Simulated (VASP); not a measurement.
Here is a VASP 6.6.1 calculation.

INCAR

```
SYSTEM = TaSe2
PREC     = Accurate       ! precision mode
ENCUT    = 400            ! plane-wave cutoff, eV
EDIFF    = 1E-6           ! SCF threshold, eV
ISMEAR   = -1             ! smearing method
SIGMA    = 0.05           ! smearing width, eV
LREAL    = .FALSE.        ! projectors in reciprocal space
LASPH    = .TRUE.         ! aspherical terms in the spheres
NELM     = 120            ! most SCF steps
ALGO     = Normal         ! electronic algorithm
ISIF     = 2              ! what is computed and relaxed
LWAVE    = .FALSE.        ! write WAVECAR
LCHARG   = .FALSE.        ! write CHGCAR
LDIPOL   = .TRUE.       
IDIPOL   = 3            
DIPOL    = 0.5 0.5 0.500
GGA      = PE             ! functional
NBANDS   = 18             ! bands
GGA_COMPAT= .FALSE.      
NELMDL   = -8
```

KPOINTS

```
Automatic mesh
0
G
  9 9 1
  0 0 0
```

File POSCAR:

```
TaSe2
1.0
    3.6827115367      0.0000000000      0.0000000000
   -1.8413557683      3.1893217456      0.0000000000
    0.0000000000      0.0000000000     19.3479000000
Ta Se
1 2
Direct
    0.0000000000      0.0000000000      0.5000000000
    0.3333333333      0.6666666667      0.5865192233
    0.3333333333      0.6666666667      0.4134807767
```

Potentials or basis: VASP PAW PBE potentials, release 64 (Ta_pv, Se).

The run is started by

```bash
$ cat potpaw_PBE.64/Ta_pv/POTCAR potpaw_PBE.64/Se/POTCAR > POTCAR
$ mpirun -np 1 vasp_std > vasp.out
```

Problem. Estimate the band gap on the k mesh.

Solution. Zero (an odd number of electrons rules out a gap without spin polarisation).

Problem. What does it give for the largest force?

Solution. 0.777 eV/Å.

Forces on the atoms (eV/Å):
```
Ta   0.000  0.000  0.000
Se   0.000  0.000 -0.777
Se   0.000  0.000  0.777
```

Caveat: the cell differs from its parent crystal (plane stretched by 1.06); spin-orbit coupling is left out, which moves the levels of the heavy elements; an odd number of electrons without spin polarisation forces a metal; a magnetic or distorted state may lie lower.

Time and hardware: the PBE single point behind this (3 atoms in its input) took 52 s (wall time) on one MPI rank of Intel Xeon 8481C. The host was shared, so the time is rough.
